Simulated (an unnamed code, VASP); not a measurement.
One calculation of BAs2, two programs

File INCAR:

```
PREC = Accurate
ENCUT = 600
EDIFF = 1E-6
ISMEAR = 0
SIGMA = 0.1
LREAL = F
LASPH = T
NELM = 60
ALGO = Normal
ISIF = 3
LWAVE = F
LCHARG = F
GGA = PE
IBRION = 2
NSW = 100
EDIFFG = -0.01
```

Contents of KPOINTS:

```
Automatic mesh
0
Gamma
  18 18 18
```

The input POSCAR:

```
BAs2
1.0
    1.6060884117      0.9272755768      5.9065642249
   -1.6060884117      0.9272755768      5.9065642249
    0.0000000000     -1.8545511536      5.9065642249
B As
1 2
Direct
    0.9998564747      0.9998564747      0.9998564747
    0.2616952937      0.2616952937      0.2616952937
    0.4051482316      0.4051482316      0.4051482316
```

Input for the unnamed code:

```yaml
crystal:
  lattice:
    - [1.6060884117, 0.9272755768, 5.9065642249]
    - [-1.6060884117, 0.9272755768, 5.9065642249]
    - [0.0, -1.8545511536, 5.9065642249]
  atoms:
    - { symbol: B, position: [0.9998564747, 0.9998564747, 0.9998564747] }
    - { symbol: As, position: [0.2616952937, 0.2616952937, 0.2616952937] }
    - { symbol: As, position: [0.4051482316, 0.4051482316, 0.4051482316] }
basis:
  ecutwfc: 420
kpoints:
  mp_grid: { grid: [18, 18, 18] }
hamiltonian:
  xc: pbe
scf:
  occupations: { method: gaussian, width: 0.1 }
output:
  forces: true
  stress: true
  eigenvalues: true
relax:
  adjacent_minimum: "off"
  f_tol: 0.01
  max_steps: 80
  cell: { stress_tol: 0.05 }
```

Alike in both runs: task relaxation of cell and atoms; functional PBE; k mesh 18 × 18 × 18; occupations gaussian, width 0.1 eV; no spin polarisation.

|  | VASP | unnamed code |
| --- | --- | --- |
| version | VASP 6.6.1 | unnamed code |
| potentials or method | VASP PAW PBE potentials, release 64 (B, As) | scalar-relativistic, plane waves, PAW |
| plane-wave cutoff (eV) | 600 | 420 |
| valence electrons in the cell | 13 | 33 |

VASP gave:

```
gap on the k mesh at the Fermi level, each at its own relaxed structure (eV)  : none
relaxed volume (Å³/atom)                                                      : 17.46
relaxed length of the cell vector where the two differ most in proportion (Å) : 6.093
```

Which values does the unnamed code return?

gap on the k mesh at the Fermi level, each at its own relaxed structure (eV): none; relaxed volume (Å³/atom): 17.47; relaxed length of the cell vector where the two differ most in proportion (Å): 6.107.

A gap of «none» marks a metal or a gap that the smearing closes. VASP's potentials hold 13 valence electrons a cell and the unnamed code's 33, so a difference there can come from the potentials and not from the codes.

Cost of the runs:

- unnamed code: 5.4 min of wall time on 1 thread of an Intel Xeon Platinum 8259CL (Skylake/Cascade Lake), started by `dft run input.yaml --threads 1 --pin off --max-ram 2560MiB --backend cpu --events-out ev --progress --plain --runs-dir out`.

Each time is that of a single run on a shared host, so it is rough. The unnamed code's time covers its whole relaxation, of 6 steps. The unnamed code was a development build. These times show the scale of the cost.
